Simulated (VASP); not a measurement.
Crystal: Pt.

```xyz
2
Lattice="2.7744 0.0000 0.0000 -1.3872 2.4027 0.0000 0.0000 0.0000 4.5305" Properties=species:S:1:pos:R:3 pbc="T T T"
Pt    0.0000    1.6018    1.1326
Pt    1.3872    0.8009    3.3979
```

This isn't the form of Pt at room conditions, which is fcc.

- Program: VASP 6.6.1
- Task: relaxation of cell and atoms
- Functional: PBE
- Potentials or basis: VASP PAW PBE potentials, release 64 (Pt)
- Cutoff: 500 eV
- k mesh: 9 × 9 × 4
- Occupations: gaussian, width 0.1 eV
- Spin: no spin polarisation

At the start: pressure 11.1 GPa; volume 15.10 Å³/atom.

**Question.** How do energy, volume and symmetry change on relaxing?

**Answer.** Over 6 steps the energy falls by 40.9 meV/atom and the volume is 15.73 Å³/atom (+4.2 %); space group P6_3/mmc (No. 194, to 0.1 Å) before and after.

Step by step:
```
step  energy change (eV)  largest force (eV/Å)  pressure (GPa)  volume (Å³)
   1              0.0000                0.0000           11.10        30.20
   2              0.1692                0.0000          -19.40        34.99
   3             -0.0522                0.0000           -1.63        31.66
   4             -0.0523                0.0000           -1.25        31.61
   5             -0.0768                0.0000           -0.66        31.52
   6             -0.0818                0.0000            0.14        31.46
```

Final structure:
```yaml
crystal:
  lattice:
    - [2.75304, 0.00000, 0.00000]
    - [-1.37652, 2.38420, 0.00000]
    - [0.00000, 0.00000, 4.79278]
  atoms:
    - { symbol: Pt, position: [0.33333, 0.66667, 0.25000] }
    - { symbol: Pt, position: [0.66667, 0.33333, 0.75000] }
```

Timing: the PBE cell relaxation behind this (2 atoms in its input) took 1.8 min of wall time on one MPI rank of Intel Xeon (Emerald Rapids). The command was `mpirun -np 1 vasp_std > vasp.out`. The host was shared, so the time is rough.
